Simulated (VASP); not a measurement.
Wanted: the native input for a VASP 6.6.1 run.

```
Task                   : single point
Functional             : r2SCAN
Potentials or basis    : VASP PAW PBE potentials, release 64 (W_sv)
Cutoff                 : 520 eV
k mesh                 : 20 × 20 × 20
Occupations            : gaussian, width 0.15 eV
Spin                   : no spin polarisation
Dipole correction      : no
Further INCAR settings : ALGO = Normal; EDIFF = 1e-06; NBANDS = 13
```

W:

```
W
1.0
    -1.43757    1.75703    1.59730
     1.43757   -1.75703    1.59730
     1.43757    1.75703   -1.59730
W
1
Direct
  0.00000 0.00000 0.00000
```

This cell differs from its parent crystal: strain -0.1000 x Voigt [1, -1, 0, 0, 0, 0].

The input as run:

POSCAR

```
W
1.0
   -1.4375700000      1.7570300000      1.5973000000
    1.4375700000     -1.7570300000      1.5973000000
    1.4375700000      1.7570300000     -1.5973000000
W
1
Direct
    0.0000000000      0.0000000000      0.0000000000
```

INCAR.step1

```
SYSTEM = W
PREC = Accurate ; ENCUT = 520
ISMEAR = 0 ; SIGMA = 0.15
LREAL = .FALSE. ; LASPH = .TRUE.
NELM = 80 ; NBANDS = 13
GGA = PE ; ALGO = Normal
EDIFF = 1E-4 ; LWAVE = .TRUE.
LCHARG = .FALSE.
```

INCAR.step2

```
SYSTEM = W
PREC = Accurate ; ENCUT = 520
EDIFF = 1E-6 ; ISMEAR = 0
SIGMA = 0.15 ; LREAL = .FALSE.
LASPH = .TRUE. ; NELM = 80
ALGO = Normal ; ISIF = 2
LWAVE = .FALSE. ; LCHARG = .FALSE.
METAGGA = R2SCAN ; LMIXTAU = .TRUE.
NBANDS = 13 ; ISTART = 1
```

KPOINTS

```
Automatic mesh
0
G
  20 20 20
  0 0 0
```

Potentials or basis: VASP PAW PBE potentials, release 64 (W_sv).

Command:

```sh
$ cat potpaw_PBE.64/W_sv/POTCAR > POTCAR
$ cp INCAR.step1 INCAR
$ mpirun -np 1 vasp_std > vasp.out
$ cp INCAR.step2 INCAR
$ mpirun -np 1 vasp_std > vasp.out
```

It gave:

```yaml
Pressure: 1.0 GPa
Band_gap_on_the_k_mesh: zero (bands 7 and 8 overlap by 6.27 eV)
```

Caveat: the cell differs from its parent crystal (strain -0.1000 x Voigt [1, -1, 0, 0, 0, 0]); the stress differs along the axes, from -19 to 27 GPa; the PAW data sets were made with another functional, which shifts forces and pressure a little; spin-orbit coupling is left out, which moves the levels of the heavy elements.

Wall time 15 min on 1 thread of Intel(R) Xeon(R) Platinum 8259CL CPU @ 2.50GHz (Skylake/Cascade Lake) (shared host), peak memory 0.34 GiB.
